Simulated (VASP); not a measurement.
# Mn (P6/mmm) in VASP: a series of runs

Runs on Mn. Level: RPBE. Tasks: single point.

Everything below comes from runs of VASP 6.6.1. Logs are shortened: lines on timing, memory, paths and dates and some standing lists are left out, and cuts for length are marked.

### 1 The cell of the first run

Symmetry: P6/mmm, No. 191, hexagonal system. Conventional cell: a = 4.036 Å, b = 4.036 Å, c = 2.530 Å, α = 90.00°, β = 90.00°, γ = 120.00°. Within 3.3 Å of Mn (site symmetry 6/mmm) lie 14 Mn at 2.53 to 2.65 Å. Mn (site symmetry -6m2) has 11 Mn at 2.33 to 2.65 Å within 3.1 Å.

### 2 Single point, RPBE (volume scaled by 1.08)

File INCAR:

```
PREC = Accurate
ENCUT = 520
EDIFF = 1E-6
ISMEAR = -1
SIGMA = 0.1
LREAL = F
LASPH = T
NELM = 100
ALGO = Normal
ISIF = 2
LWAVE = F
LCHARG = F
GGA = RP
NBANDS = 26
```

File KPOINTS:

```
regular mesh
0
Gamma
  10 10 14
```

File POSCAR:

```
Mn
1.0
    4.0361480534      0.0000000000      0.0000000000
   -2.0180740267      3.4954067477      0.0000000000
    0.0000000000      0.0000000000      2.5299531628
Mn
3
Direct
    1.0000000000      1.0000000000      0.0000000000
    0.3333333333      0.6666666667      0.5000000000
    0.6666666667      0.3333333333      0.5000000000
```

Potentials or basis: VASP PAW PBE potentials, release 64 (Mn_pv).

The run is started by

```bash
> cat potpaw_PBE.64/Mn_pv/POTCAR > POTCAR
> mpirun -np 1 vasp_std > vasp.out
```

OUTCAR:

```text
PREC = Accurate
   ENCUT = 520
   EDIFF = 1E-6
   ISMEAR = -1
   LREAL = F
   LASPH = T
   NELM = 100
   ISIF = 2
   GGA = RP

 ion  position               nearest neighbor table
   1  0.000  0.000  0.000-   2 2.65   3 2.65   2 2.65   3 2.65   3 2.65   3 2.65   2 2.65   2 2.65
                             3 2.65   3 2.65   2 2.65   2 2.65
   2  0.333  0.667  0.500-   3 2.33   3 2.33   3 2.33   1 2.65   1 2.65   1 2.65   1 2.65   1 2.65
                             1 2.65
   3  0.667  0.333  0.500-   2 2.33   2 2.33   2 2.33   1 2.65   1 2.65   1 2.65   1 2.65   1 2.65
                             1 2.65

  LATTYP: Found a hexagonal cell.
 ALAT       =     4.0361480534
 C/A-ratio  =     0.6268236768

  Lattice vectors:

 A1 = (   4.0361480534,   0.0000000000,   0.0000000000)
 A2 = (  -2.0180740267,   3.4954067477,   0.0000000000)
 A3 = (   0.0000000000,   0.0000000000,   2.5299531628)

Analysis of symmetry for initial positions (statically):
=====================================================================
 Subroutine PRICEL returns:
 Original cell was already a primitive cell.

 Routine SETGRP: Setting up the symmetry group for a
 hexagonal supercell.

 Subroutine GETGRP returns: Found 24 space group operations
 (whereof 24 operations were pure point group operations)
 out of a pool of 24 trial point group operations.

The static configuration has the point symmetry D_6h.

Analysis of symmetry for dynamics (positions and initial velocities):
=====================================================================
 Subroutine PRICEL returns:
 Original cell was already a primitive cell.

 Routine SETGRP: Setting up the symmetry group for a
 hexagonal supercell.

 Subroutine GETGRP returns: Found 24 space group operations
 (whereof 24 operations were pure point group operations)
 out of a pool of 24 trial point group operations.

The dynamic configuration has the point symmetry D_6h.

 Subroutine INISYM returns: Found 24 space group operations
 (whereof 24 operations are pure point group operations),
 and found     1 'primitive' translations

----------------------------------------------------------------------------------------

                                     Primitive cell

  volume of cell :      35.6925

[... 80 lines left out ...]
 SYSTEM =  unknown system
   PREC   = accura    normal or accurate (medium, high low for compatibility)
   ISTART =      0    job   : 0-new  1-cont  2-samecut
   ICHARG =      2    charge: 1-file 2-atom 10-const
   ISPIN  =      1    spin polarized calculation?
   LNONCOLLINEAR =      F non collinear calculations
   LSORBIT =      F    spin-orbit coupling
   LASPH  =      T    aspherical Exc in radial PAW
   ENCUT  =  520.0 eV  38.22 Ry    6.18 a.u.   7.50  7.50  4.70*2*pi/ulx,y,z
   NELM   =    100;   NELMIN=  2; NELMDL= -5     # of ELM steps
   EDIFF  = 0.1E-05   stopping-criterion for ELM
   LREAL  =      F    real-space projection
   EDIFFG = 0.1E-04   stopping-criterion for IOM
   NSW    =      0    number of steps for IOM
   IBRION =     -1    ionic relax: 0-MD 1-quasi-New 2-CG
   NFREE  =      0    steps in history (QN), initial steepest desc. (CG)
   ISIF   =      2    stress and relaxation
   ISYM   =      2    0-nonsym 1-usesym 2-fastsym
   POTIM  = 0.5000    time-step for ionic-motion
   TEBEG  =    0.0;   TEEND  =   0.0 temperature during run
   PSTRESS=    0.0 pullay stress
   NELECT =      39.0000    total number of electrons
   NUPDOWN=      -1.0000    fix difference up-down
   EMIN   =  10.00;   EMAX   =-10.00  energy-range for DOS
   EFERMI =   0.00;   METHOD = LEGACY
   ISMEAR =    -1;   SIGMA  =   0.10  broadening in eV -4-tet -1-fermi 0-gaus
   EFERMI_NEDOS =   21; number of points for ismear=-14 and -15
   IALGO  =     38    algorithm
   IMIX   =      4    mixing-type and parameters
     AMIX     =   0.40;   BMIX     =  1.00
     AMIX_MAG =   1.60;   BMIX_MAG =  1.00
  volume/ion in A,a.u.               =      11.90        80.29
  Fermi-wavevector in a.u.,A,eV,Ry     =   1.686180  3.186418 38.684126  2.843203
  Thomas-Fermi vector in A             =   2.768891
   LORBIT       =      0    0 simple, 1 ext, 2 COOP (PROOUT), +10 PAW based schemes
   GGA     = RP    functional components
   LHFCALC =     F    Hartree Fock is set to
   AEXX    =    0.0000 exact exchange contribution
   IVDW    =     0    specifies the selected vdW correction
   LEPSILON=     F    determine dielectric tensor
   LRPA    =     F    only Hartree local field effects (RPA)
 non-spin polarized calculation
  energy-cutoff  :      520.00
  volume of cell :       35.69
 maximum number of plane-waves:       981
 NGX is ok and might be reduce to    30
   NGX = 15   NGY = 15   NGZ =  9

 number of electron      39.0000055 magnetization

 Free energy of the ion-electron system (eV)
  ---------------------------------------------------
  ext. energy  EPLUGINS =         0.00000000
  ---------------------------------------------------
  free energy    TOTEN  =       -24.96499695 eV

  energy without entropy =      -24.83175393  energy(sigma->0) =      -24.89837544

 E-fermi :   9.1897     XC(G=0): -13.2784

 val. band max:        9.1799025961   @ k =   0.0000   0.0000   0.1429
 cond. band min:       9.1900062151   @ k =   0.2000   0.2000   0.4286
 fundamental gap:      0.0101036190
 Fermi energy:         9.1896729836

 k-point     1 :       0.0000    0.0000    0.0000
  band No.  band energies     occupation
      1     -39.0065      2.00000
      2     -39.0065      2.00000
      3     -38.7571      2.00000
      4     -38.7571      2.00000
      5     -38.6990      2.00000
      6     -38.5704      2.00000
[... 685 lines left out ...]
     25      10.7796      0.00000
     26      10.9866      0.00000

 [... further k-points ...]
[... 5 lines left out ...]
  --------------------------------------------------------------------------------------
  -------------------------------------------------------------------------------------
  Total       -3.7550305     -3.7550305     -3.5208699      0.0000000      0.0000000      0.0000000
  in kB     -168.5569877   -168.5569877   -158.0459132      0.0000000      0.0000000      0.0000000
  external PRESSURE =    -165.0532962 kB  Pullay stress =       0.0000000 kB

 VOLUME and BASIS-vectors are now :
 -----------------------------------------------------------------------------
  energy-cutoff  :      520.00
  volume of cell :       35.69
      direct lattice vectors                 reciprocal lattice vectors
     4.036148053  0.000000000  0.000000000     0.247760981  0.143044869  0.000000000
    -2.018074027  3.495406748  0.000000000     0.000000000  0.286089738  0.000000000
     0.000000000  0.000000000  2.529953163     0.000000000  0.000000000  0.395264234

 POSITION                                       TOTAL-FORCE (eV/Angst)
 -----------------------------------------------------------------------------------
      0.00000      0.00000      0.00000         0.000000      0.000000      0.000000
     -0.00000      2.33027      1.26498        -0.000000      0.000000     -0.000000
      2.01807      1.16514      1.26498         0.000000      0.000000      0.000000
 -----------------------------------------------------------------------------------
    total drift:                               -0.000000      0.000000      0.000000

  FREE ENERGIE OF THE ION-ELECTRON SYSTEM (eV)
  ---------------------------------------------------
  free  energy   TOTEN  =       -24.9649969507 eV

  energy  without entropy=      -24.8317539279  energy(sigma->0) =      -24.89837544
```

OSZICAR:

```text
N       E                     dE             d eps       ncg     rms          rms(c)
DAV:   1     0.437998945825E+03    0.43800E+03   -0.22791E+04  5944   0.203E+03
DAV:   2    -0.543192803360E+01   -0.44343E+03   -0.43370E+03  5852   0.554E+02
DAV:   3    -0.292515538988E+02   -0.23820E+02   -0.22865E+02  6198   0.143E+02
DAV:   4    -0.298612531676E+02   -0.60970E+00   -0.60417E+00  6490   0.230E+01
DAV:   5    -0.298721474154E+02   -0.10894E-01   -0.10889E-01  6330   0.326E+00    0.202E+01
DAV:   6    -0.261412988266E+02    0.37308E+01   -0.45984E+01  6126   0.650E+01    0.158E+01
DAV:   7    -0.354141944718E+02   -0.92729E+01   -0.74351E+01  7500   0.704E+01    0.434E+01
DAV:   8    -0.250249032511E+02    0.10389E+02   -0.50384E+01  7050   0.337E+01    0.357E+00
DAV:   9    -0.249949905004E+02    0.29913E-01   -0.51888E-01  6130   0.582E+00    0.184E+00
DAV:  10    -0.249693055774E+02    0.25685E-01   -0.23115E-01  6380   0.405E+00    0.874E-01
DAV:  11    -0.249654159905E+02    0.38896E-02   -0.14618E-02  6034   0.128E+00    0.298E-01
DAV:  12    -0.249650566017E+02    0.35939E-03   -0.16115E-03  6464   0.381E-01    0.133E-01
DAV:  13    -0.249650218303E+02    0.34771E-04   -0.85332E-05  6218   0.989E-02    0.517E-02
DAV:  14    -0.249649998445E+02    0.21986E-04   -0.58194E-05  6204   0.735E-02    0.155E-02
DAV:  15    -0.249649979920E+02    0.18525E-05   -0.43934E-06  5054   0.209E-02    0.666E-03
DAV:  16    -0.249649969610E+02    0.10309E-05   -0.71802E-07  2980   0.865E-03    0.696E-04
DAV:  17    -0.249649969507E+02    0.10361E-07   -0.13128E-07  2960   0.300E-03
   1 F= -.24964997E+02 E0= -.24898375E+02  d E =-.133243E+00
```

Run time: 1.7 min. Hardware: 1 thread of Intel Xeon 6975P-C, shared host; peak memory 0.2 GiB.

What came out:

```
Free energy : -24.9650 eV
Pressure    : -16.5 GPa
```

Caveat: the PAW data sets were made with another functional, which shifts forces and pressure a little; the run has no spin polarisation. Spin polarisation is off, so any magnetic state and its effect on volume and gap are missing.

### 3 Single point, RPBE (volume scaled by 1.12)

File INCAR:

```
PREC = Accurate
ENCUT = 520
EDIFF = 1E-6
ISMEAR = -1
SIGMA = 0.1
LREAL = False
LASPH = True
NELM = 60
ALGO = Normal
ISIF = 2
LWAVE = False
LCHARG = False
GGA = RP
NBANDS = 26
```

KPOINTS is that of step 2.

File POSCAR:

```
Mn
1.0
    4.0853742226      0.0000000000      0.0000000000
   -2.0426871113      3.5380378607      0.0000000000
    0.0000000000      0.0000000000      2.5608092911
Mn
3
Direct
    1.0000000000      1.0000000000      0.0000000000
    0.3333333333      0.6666666667      0.5000000000
    0.6666666667      0.3333333333      0.5000000000
```

Potentials or basis: VASP PAW PBE potentials, release 64 (Mn_pv).

The run is started by

```bash
> cat potpaw_PBE.64/Mn_pv/POTCAR > POTCAR
> mpirun -np 1 vasp_std > vasp.out
```

OUTCAR:

```text
PREC = Accurate
   ENCUT = 520
   EDIFF = 1E-6
   ISMEAR = -1
   LREAL = False
   LASPH = True
   NELM = 60
   ISIF = 2
   GGA = RP

 ion  position               nearest neighbor table
   1  0.000  0.000  0.000-   2 2.68   3 2.68   2 2.68   3 2.68   2 2.68   2 2.68   3 2.68   3 2.68
                             3 2.68   3 2.68   2 2.68   2 2.68
   2  0.333  0.667  0.500-   3 2.36   3 2.36   3 2.36   1 2.68   1 2.68   1 2.68   1 2.68   1 2.68
                             1 2.68
   3  0.667  0.333  0.500-   2 2.36   2 2.36   2 2.36   1 2.68   1 2.68   1 2.68   1 2.68   1 2.68
                             1 2.68

  LATTYP: Found a hexagonal cell.
 ALAT       =     4.0853742226
 C/A-ratio  =     0.6268236767

  Lattice vectors:

 A1 = (   4.0853742226,   0.0000000000,   0.0000000000)
 A2 = (  -2.0426871113,   3.5380378607,   0.0000000000)
 A3 = (   0.0000000000,   0.0000000000,   2.5608092911)

Analysis of symmetry for initial positions (statically):
=====================================================================
 Subroutine PRICEL returns:
 Original cell was already a primitive cell.

 Routine SETGRP: Setting up the symmetry group for a
 hexagonal supercell.

 Subroutine GETGRP returns: Found 24 space group operations
 (whereof 24 operations were pure point group operations)
 out of a pool of 24 trial point group operations.

The static configuration has the point symmetry D_6h.

Analysis of symmetry for dynamics (positions and initial velocities):
=====================================================================
 Subroutine PRICEL returns:
 Original cell was already a primitive cell.

 Routine SETGRP: Setting up the symmetry group for a
 hexagonal supercell.

 Subroutine GETGRP returns: Found 24 space group operations
 (whereof 24 operations were pure point group operations)
 out of a pool of 24 trial point group operations.

The dynamic configuration has the point symmetry D_6h.

 Subroutine INISYM returns: Found 24 space group operations
 (whereof 24 operations are pure point group operations),
 and found     1 'primitive' translations
[... 114 lines left out ...]
   IALGO  =     38    algorithm
   IMIX   =      4    mixing-type and parameters
     AMIX     =   0.40;   BMIX     =  1.00
     AMIX_MAG =   1.60;   BMIX_MAG =  1.00
  volume/ion in A,a.u.               =      12.34        83.26
  Fermi-wavevector in a.u.,A,eV,Ry     =   1.665863  3.148024 37.757504  2.775098
  Thomas-Fermi vector in A             =   2.752159
   LORBIT       =      0    0 simple, 1 ext, 2 COOP (PROOUT), +10 PAW based schemes
   GGA     = RP    functional components
   LHFCALC =     F    Hartree Fock is set to
   AEXX    =    0.0000 exact exchange contribution
   IVDW    =     0    specifies the selected vdW correction
   LEPSILON=     F    determine dielectric tensor
   LRPA    =     F    only Hartree local field effects (RPA)
 non-spin polarized calculation
  energy-cutoff  :      520.00
  volume of cell :       37.01
 maximum number of plane-waves:      1018
   NGX = 15   NGY = 15   NGZ =  9

 number of electron      39.0000051 magnetization

 Free energy of the ion-electron system (eV)
  ---------------------------------------------------
  ext. energy  EPLUGINS =         0.00000000
  ---------------------------------------------------
  free energy    TOTEN  =       -24.80416616 eV

  energy without entropy =      -24.66273396  energy(sigma->0) =      -24.73345006

 E-fermi :   8.7312     XC(G=0): -13.0675

 val. band max:        8.7240495607   @ k =   0.0000   0.0000   0.1429
 cond. band min:       8.7380794664   @ k =   0.4000   0.2000   0.0000
 fundamental gap:      0.0140299057
 Fermi energy:         8.7312086937

 k-point     1 :       0.0000    0.0000    0.0000
  band No.  band energies     occupation
      1     -39.4299      2.00000
      2     -39.4299      2.00000
      3     -39.2045      2.00000
      4     -39.2045      2.00000
      5     -39.1624      2.00000
      6     -39.0491      2.00000
[... 685 lines left out ...]
     25      10.2387      0.00000
     26      10.4379      0.00000

 [... further k-points ...]

------------------------ aborting loop because EDIFF is reached ----------------------------------------

  FORCE on cell =-STRESS in cart. coord.  units (eV):
  Direction    XX          YY          ZZ          XY          YZ          ZX
  --------------------------------------------------------------------------------------
  -------------------------------------------------------------------------------------
  Total       -5.3009172     -5.3009172     -4.9508766      0.0000000      0.0000000      0.0000000
  in kB     -229.4510480   -229.4510480   -214.2994845      0.0000000      0.0000000      0.0000000
  external PRESSURE =    -224.4005268 kB  Pullay stress =       0.0000000 kB

 VOLUME and BASIS-vectors are now :
 -----------------------------------------------------------------------------
  energy-cutoff  :      520.00
  volume of cell :       37.01
      direct lattice vectors                 reciprocal lattice vectors
     4.085374223  0.000000000  0.000000000     0.244775618  0.141321269  0.000000000
    -2.042687111  3.538037861  0.000000000     0.000000000  0.282642538  0.000000000
     0.000000000  0.000000000  2.560809291     0.000000000  0.000000000  0.390501551

 POSITION                                       TOTAL-FORCE (eV/Angst)
 -----------------------------------------------------------------------------------
      0.00000      0.00000      0.00000        -0.000000      0.000000      0.000000
     -0.00000      2.35869      1.28040        -0.000000      0.000000      0.000000
      2.04269      1.17935      1.28040         0.000000     -0.000000      0.000000
 -----------------------------------------------------------------------------------
    total drift:                               -0.000000      0.000000      0.000000

  FREE ENERGIE OF THE ION-ELECTRON SYSTEM (eV)
  ---------------------------------------------------
  free  energy   TOTEN  =       -24.8041661602 eV

  energy  without entropy=      -24.6627339598  energy(sigma->0) =      -24.73345006
```

stdout:

```text
POSCAR found type information on POSCAR Mn
 POSCAR found :  1 types and       3 ions
 scaLAPACK will be used
 -----------------------------------------------------------------------------
|                                                                             |
|                                                                             |
|     You enforced a specific xc type in the INCAR file but a different       |
|     I HOPE YOU KNOW WHAT YOU ARE DOING!                                     |
|                                                                             |
 -----------------------------------------------------------------------------

 LDA part: xc-table for (Slater+PW92), standard interpolation
 POSCAR, INCAR and KPOINTS ok, starting setup
 FFT: planning ... GRIDC
 FFT: planning ... GRID_SOFT
 FFT: planning ... GRID
 WAVECAR not read
 entering main loop
```

Wall time 98 s (1 thread of Intel Xeon 6975P-C, shared host); peak memory 0.21 GiB.

What came out:

| Quantity | Value |
| --- | --- |
| Free energy | -24.8042 eV |
| Pressure | -22.4 GPa |

Stress tensor (GPa, compression positive):
```
-22.95   0.00   0.00
  0.00 -22.95   0.00
  0.00   0.00 -21.43
```

Caveat: the PAW data sets were made with another functional, which shifts forces and pressure a little; the run has no spin polarisation. Spin polarisation is off, so any magnetic state and its effect on volume and gap are missing.
